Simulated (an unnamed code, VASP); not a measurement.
TiGePd3 in VASP and in the unnamed code

```
Ti Ge Pd
1.0
     4.58833    0.00000    0.00000
     0.00000    4.58833    0.00000
     0.00000    0.00000    4.58833
Ti Ge Pd
1 1 3
Cartesian
  0.0000 0.0000 0.0000
  2.2942 2.2942 2.2942
  0.0000 2.2942 2.2942
  2.2942 0.0000 2.2942
  2.2942 2.2942 0.0000
```

Change from the starting cell: species swapped into the ScRu3C type (Pm-3m, No. 221).

Alike in both runs: task relaxation of cell and atoms; functional PBE; k mesh 8 × 8 × 8; occupations gaussian, width 0.1 eV; collinear spin.

|  | VASP | unnamed code |
| --- | --- | --- |
| version | VASP 6.6.1 | unnamed code |
| potentials or method | VASP PAW PBE potentials, release 64 (Ti_sv, Ge_d, Pd) | scalar-relativistic, plane waves, PAW |
| plane-wave cutoff (eV) | 600 | 420 |
| valence electrons in the cell | 56 | 80 |

```tsv
	VASP	unnamed code	unnamed code less VASP
gap on the k mesh at the Fermi level, each at its own relaxed structure (eV)	none	none	-
net moment per atom (μB)	0.00	0.37	+0.375
size of the moment on the site where the two differ most (μB)	0.00	1.54	+1.538
relaxed volume (Å³/atom)	19.39	19.54	+0.150
relaxed length of the cell vector where the two differ most in proportion (Å)	4.594	4.605	+0.0118
```

The net moments are unlike, so the other rows may belong to different states. Site moments also hang on the region over which each program counts them. A gap of «none» marks a metal or a gap that the smearing closes. VASP's potentials hold 56 valence electrons a cell and the unnamed code's 80, so a difference there can come from the potentials and not from the codes.

Run times:

|  | VASP | unnamed code |
| --- | --- | --- |
| wall time | not given | 279 s |
| run on | 4 cores (one MPI rank each) | 1 thread |
| processor | virtual AMD Turin | Intel Xeon at 2.5 GHz (Skylake/Cascade Lake) |
| launch command | `mpirun -np 4 vasp_std > vasp.out` | `dft run input.yaml --threads 1 --pin off --max-ram 2560MiB --backend cpu --events-out ev --progress --plain --runs-dir out` |

Each run was timed once on a shared host, so it is rough. The unnamed code's time covers its whole relaxation, of 4 steps. The unnamed code was a development build. These times show the scale of the cost.
